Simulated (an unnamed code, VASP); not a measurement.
# Ti: VASP beside the unnamed code

```xyz
2
Lattice="2.9999 0.0000 0.0000 -1.5000 2.5980 0.0000 0.0000 0.0000 4.7495" Properties=species:S:1:pos:R:3 pbc="T T T"
Ti    0.0000    1.7320    1.1874
Ti    1.5000    0.8660    3.5621
```

Alike in both runs: task single point; functional BLYP; k mesh 20 × 20 × 11; occupations fermi-dirac, width 0.05 eV; collinear spin.

|  | VASP | unnamed code |
| --- | --- | --- |
| version | VASP 6.6.1 | unnamed code |
| potentials or method | VASP PAW PBE potentials, release 64 (Ti_sv) | plane waves (420 eV) with PAW, scalar-relativistic |
| plane-wave cutoff (eV) | 520 | 420 |
| valence electrons in the cell | 24 | 24 |

```csv
,VASP,unnamed code,unnamed code less VASP
pressure (GPa),-3.9,-3.9,-0.01
"traceless stress, the component that is largest in VASP (GPa)",-0.14,-0.14,-0.006
net moment per atom (μB),0.00,0.00,0.000
```

VASP's potentials were made for PBE, not for BLYP. The functional is the same, so the differences come from potentials, cutoffs and numerics. The unnamed code's warnings: seeded moment not kept.
